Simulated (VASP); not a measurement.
# TiC (Fm-3m) in VASP: notebook

TiC is run at these levels: PBE+D3(BJ), PBE+D4; tasks: relaxation of cell and atoms, single point.

Program: VASP 6.6.1. These are calculated values, not measurements. Logs are shortened: lines on timing, memory, paths and dates and some standing lists are left out, and cuts for length are marked.

## Step 1: The cell of the first run

The structure is cubic, space group Fm-3m (No. 225). Conventional cell: a = 4.319 Å, b = 4.319 Å, c = 4.319 Å, α = 90.00°, β = 90.00°, γ = 90.00°. Within 2.9 Å of Ti (site symmetry m-3m) lie 6 C at 2.16 Å. C (site symmetry m-3m) has 6 Ti at 2.16 Å within 2.9 Å.

## Step 2: Relaxation of cell and atoms, PBE+D3(BJ)

INCAR

```
SYSTEM = TiC
PREC = Accurate ; ENCUT = 600
EDIFF = 1E-7 ; ISMEAR = -1
SIGMA = 0.15 ; LREAL = .False.
LASPH = .True. ; NELM = 120
ALGO = Normal ; ISIF = 3
LWAVE = .False. ; LCHARG = .False.
GGA = PE ; IVDW = 12
IBRION = 2 ; NSW = 80
EDIFFG = -0.05 ; GGA_COMPAT = .False.
NELMIN = 4
```

KPOINTS

```
Automatic mesh
0
Gamma
  12 12 12
  0 0 0
```

POSCAR

```
TiC
1.0
    0.0000000000      2.1593000000      2.1593000000
    2.1593000000      0.0000000000      2.1593000000
    2.1593000000      2.1593000000      0.0000000000
Ti C
1 1
Direct
    0.0000000000      0.0000000000      0.0000000000
    0.5000000000      0.5000000000      0.5000000000
```

Potentials or basis: VASP PAW PBE potentials, release 64 (Ti_sv, C).

Run with:

```console
$ cat potpaw_PBE.64/Ti_sv/POTCAR potpaw_PBE.64/C/POTCAR > POTCAR
$ mpirun -np 1 vasp_std > vasp.out
```

OUTCAR:

```text
SYSTEM = TiC
   PREC = Accurate
   ENCUT = 600
   EDIFF = 1E-7
   ISMEAR = -1
   LREAL = .False.
   LASPH = .True.
   NELM = 120
   ISIF = 3
   GGA = PE
   IVDW = 12
   IBRION = 2
   NSW = 80
   EDIFFG = -0.05
   NELMIN = 4
 IVDW          = 12

 ion  position               nearest neighbor table
   1  0.000  0.000  0.000-   2 2.16   2 2.16   2 2.16   2 2.16   2 2.16   2 2.16
   2  0.500  0.500  0.500-   1 2.16   1 2.16   1 2.16   1 2.16   1 2.16   1 2.16

  LATTYP: Found a face centered cubic cell.
 ALAT       =     4.3186000000

  Lattice vectors:

 A1 = (   0.0000000000,   2.1593000000,   2.1593000000)
 A2 = (   2.1593000000,   0.0000000000,   2.1593000000)
 A3 = (   2.1593000000,   2.1593000000,   0.0000000000)

Analysis of symmetry for initial positions (statically):
=====================================================================
 Subroutine PRICEL returns:
 Original cell was already a primitive cell.

 Routine SETGRP: Setting up the symmetry group for a
 face centered cubic supercell.

 Subroutine GETGRP returns: Found 48 space group operations
 (whereof 48 operations were pure point group operations)
 out of a pool of 48 trial point group operations.

The static configuration has the point symmetry O_h .

Analysis of symmetry for dynamics (positions and initial velocities):
=====================================================================
 Subroutine PRICEL returns:
 Original cell was already a primitive cell.

 Routine SETGRP: Setting up the symmetry group for a
 face centered cubic supercell.

 Subroutine GETGRP returns: Found 48 space group operations
 (whereof 48 operations were pure point group operations)
 out of a pool of 48 trial point group operations.

The dynamic configuration has the point symmetry O_h .

 Subroutine INISYM returns: Found 48 space group operations
 (whereof 48 operations are pure point group operations),
 and found     1 'primitive' translations

----------------------------------------------------------------------------------------

                                     Primitive cell

  volume of cell :      20.1358

  direct lattice vectors                    reciprocal lattice vectors
     0.000000000  2.159300000  2.159300000    -0.231556523  0.231556523  0.231556523
     2.159300000  0.000000000  2.159300000     0.231556523 -0.231556523  0.231556523
     2.159300000  2.159300000  0.000000000     0.231556523  0.231556523 -0.231556523

  length of vectors
     3.053711345  3.053711345  3.053711345     0.401067663  0.401067663  0.401067663

[... 79 lines left out ...]
   NELM   =    120;   NELMIN=  4; NELMDL= -5     # of ELM steps
   EDIFF  = 0.1E-06   stopping-criterion for ELM
   LREAL  =      F    real-space projection
   EDIFFG = -.5E-01   stopping-criterion for IOM
   NSW    =     80    number of steps for IOM
   IBRION =      2    ionic relax: 0-MD 1-quasi-New 2-CG
   NFREE  =      1    steps in history (QN), initial steepest desc. (CG)
   ISIF   =      3    stress and relaxation
   ISYM   =      2    0-nonsym 1-usesym 2-fastsym
   POTIM  = 0.5000    time-step for ionic-motion
   TEBEG  =    0.0;   TEEND  =   0.0 temperature during run
   PSTRESS=    0.0 pullay stress
   NELECT =      16.0000    total number of electrons
   NUPDOWN=      -1.0000    fix difference up-down
   EMIN   =  10.00;   EMAX   =-10.00  energy-range for DOS
   EFERMI =   0.00;   METHOD = LEGACY
   ISMEAR =    -1;   SIGMA  =   0.15  broadening in eV -4-tet -1-fermi 0-gaus
   EFERMI_NEDOS =   21; number of points for ismear=-14 and -15
   IALGO  =     38    algorithm
   IMIX   =      4    mixing-type and parameters
     AMIX     =   0.40;   BMIX     =  1.00
     AMIX_MAG =   1.60;   BMIX_MAG =  1.00
  volume/ion in A,a.u.               =      10.07        67.94
  Fermi-wavevector in a.u.,A,eV,Ry     =   1.516323  2.865436 31.283015  2.299237
  Thomas-Fermi vector in A             =   2.625728
   LORBIT       =      0    0 simple, 1 ext, 2 COOP (PROOUT), +10 PAW based schemes
   GGA     = PE    functional components
   LHFCALC =     F    Hartree Fock is set to
   AEXX    =    0.0000 exact exchange contribution
   IVDW    =    12    specifies the selected vdW correction
   LEPSILON=     F    determine dielectric tensor
   LRPA    =     F    only Hartree local field effects (RPA)
 conjugate gradient relaxation of ions
 non-spin polarized calculation
  energy-cutoff  :      600.00
  volume of cell :       20.14
 maximum number of plane-waves:       692
   NGX = 13   NGY = 13   NGZ = 13

--------------------------------------- Ionic step        1  -------------------------------------------

 number of electron      16.0000002 magnetization

 Free energy of the ion-electron system (eV)
  ---------------------------------------------------
  ext. energy  EPLUGINS =         0.00000000
  ---------------------------------------------------
  free energy    TOTEN  =       -18.71940431 eV

  energy without entropy =      -18.69502377  energy(sigma->0) =      -18.70721404

------------------------ aborting loop because EDIFF is reached ----------------------------------------

 Edisp (eV)   -0.89911

 E8    (eV) :    -0.3862
[... 31 lines left out ...]
--------------------------------------- Ionic step        2  -------------------------------------------

 number of electron      16.0000003 magnetization

 E-fermi :  10.0330     XC(G=0): -12.9693

 val. band max:       10.0002965490   @ k =   0.0833   0.0000   0.0000
 cond. band min:      10.0429016143   @ k =   0.5000   0.5000   0.0000
 fundamental gap:      0.0426050653
 Fermi energy:        10.0329507527

 k-point     1 :       0.0000    0.0000    0.0000
  band No.  band energies     occupation
      1     -46.4014      2.00000
      2     -22.3958      2.00000
      3     -22.3958      2.00000
      4     -22.3958      2.00000
      5      -2.6051      2.00000
      6      10.7469      0.01699
      7      10.7469      0.01699
      8      10.7469      0.01699
      9      11.7770      0.00002
     10      11.7770      0.00002
     11      11.7770      0.00002
     12      11.8615      0.00001
[... 384 lines left out ...]
--------------------------------------- Ionic step        3  -------------------------------------------

 number of electron      16.0000003 magnetization

 Free energy of the ion-electron system (eV)
  ---------------------------------------------------
  ext. energy  EPLUGINS =         0.00000000
  ---------------------------------------------------
  free energy    TOTEN  =       -18.70750488 eV

  energy without entropy =      -18.68354832  energy(sigma->0) =      -18.69552660

 E-fermi :   9.7343     XC(G=0): -12.8404

 val. band max:        9.7227520441   @ k =   0.5000   0.5000   0.0000
 cond. band min:       9.8506874895   @ k =   0.4167   0.3333   0.0000
 fundamental gap:      0.1279354454
 Fermi energy:         9.7342993846

 k-point     1 :       0.0000    0.0000    0.0000
  band No.  band energies     occupation
      1     -46.7698      2.00000
      2     -22.7794      2.00000
      3     -22.7794      2.00000
      4     -22.7794      2.00000
      5      -2.7886      2.00000
      6      10.4420      0.01771
      7      10.4420      0.01771
      8      10.4420      0.01771
      9      11.4475      0.00002
     10      11.4475      0.00002
     11      11.4475      0.00002
     12      11.5108      0.00001
[... 378 lines left out ...]
  FREE ENERGIE OF THE ION-ELECTRON SYSTEM (eV)
  ---------------------------------------------------
  free  energy   TOTEN  =       -19.6240610244 eV

  energy  without entropy=      -19.6001044730  energy(sigma->0) =      -19.61208275

 reached required accuracy - stopping structural energy minimisation
```

It took 58 s on 1 thread of Intel Xeon 8481C, shared host; peak memory 0.17 GiB.

Results:

| Property | Result |
| --- | --- |
| Free energy | -19.6241 eV |
| Relaxed volume | 9.88 Å³/atom |
| Relaxed cell | a = 3.035 Å, b = 3.035 Å, c = 3.035 Å, α = 60.00°, β = 60.00°, γ = 60.00° |
| Space group after relaxing (to 0.1 Å) | Fm-3m (No. 225) |
| Energy gained by relaxing | 2.8 meV/atom |
| Ionic steps | 3 |
| Pressure after relaxing | 0.0 GPa |
| Band gap on the k mesh | zero (bands 8 and 9 overlap by 1.12 eV) |
| Dispersion energy per atom | -0.458 eV |

Step by step:
```tsv
step	energy change (eV)	largest force (eV/Å)	pressure (GPa)	volume (Å³)
1	0.0000	0.0000	-4.70	20.14
2	0.0043	0.0000	6.74	19.29
3	-0.0055	0.0000	-0.01	19.77
```

Final structure:
```xyz
2
Lattice="0.0000 2.1460 2.1460 2.1460 0.0000 2.1460 2.1460 2.1460 0.0000" Properties=species:S:1:pos:R:3 pbc="T T T"
Ti    0.0000    0.0000    0.0000
C     2.1460    2.1460    2.1460
```

Levels at points of the mesh, in eV from the Fermi level:
| k point | band 4 | band 5 | band 6 | band 7 | band 8 | band 9 | band 10 | band 11 | band 12 |
| --- | --- | --- | --- | --- | --- | --- | --- | --- | --- |
| (0.00, 0.00, 0.00) | -32.51 | -12.52 | 0.71 | 0.71 | 0.71 | 1.71 | 1.71 | 1.71 | 1.78 |
| (0.50, 0.00, 0.00) | -32.57 | -8.91 | -5.96 | -2.98 | -2.98 | 3.03 | 3.03 | 4.26 | 8.37 |
| (0.50, 0.50, 0.00) | -32.70 | -10.22 | -3.45 | -1.69 | -0.01 | -0.01 | 2.81 | 3.66 | 3.66 |

## Step 3: Single point, PBE+D4

This run uses another cell than the first one, of 9.98 Å³/atom.

INCAR

```
SYSTEM = TiC
  ALGO = Normal
  EDIFF = 1E-6
  ENCUT = 600
  GGA = PE
  GGA_COMPAT = .False.
  ISIF = 2
  ISMEAR = -1
  IVDW = 13
  LASPH = .True.
  LCHARG = .True.
  LELF = .True.
  LREAL = .False.
  LVHAR = .True.
  LWAVE = .False.
  NBANDS = 15
  NELM = 120
  PREC = Accurate
  SIGMA = 0.15
```

KPOINTS

```
k-points
0
Gamma
  12 12 12
  0 0 0
```

POSCAR

```
TiC
1.0
    0.0000000000      2.1528598897      2.1528598897
    2.1528598897      0.0000000000      2.1528598897
    2.1528598897      2.1528598897      0.0000000000
Ti C
1 1
Direct
    0.0000000000      0.0000000000      0.0000000000
    0.5000000000      0.5000000000      0.5000000000
```

Potentials or basis: VASP PAW PBE potentials, release 64 (Ti_sv, C).

Run with:

```console
$ cat potpaw_PBE.64/Ti_sv/POTCAR potpaw_PBE.64/C/POTCAR > POTCAR
$ mpirun -np 1 vasp_std > vasp.out
```

Run time: 24 s. Hardware: 1 thread of Intel Xeon 8481C, shared host; peak memory 0.16 GiB.

The run converged. Its results:

```
Free energy                : -19.2788 eV
Pressure                   : 0.1 GPa
Band gap on the k mesh     : zero (bands 8 and 9 overlap by 1.11 eV)
Dispersion energy per atom : -0.282 eV
```

Levels at points of the mesh, in eV from the Fermi level:
```csv
k point,band 4,band 5,band 6,band 7,band 8,band 9,band 10,band 11,band 12,band 13
"(0.00, 0.00, 0.00)",-32.55,-12.48,0.70,0.70,0.70,1.70,1.70,1.70,1.76,1.76
"(0.50, 0.00, 0.00)",-32.60,-8.92,-5.92,-2.95,-2.95,2.99,2.99,4.20,8.32,8.33
"(0.50, 0.50, 0.00)",-32.73,-10.18,-3.44,-1.66,-0.02,-0.02,2.78,3.61,3.61,5.97
```

The gap in the log of VASP goes by the Fermi energy; the results here count the filled bands.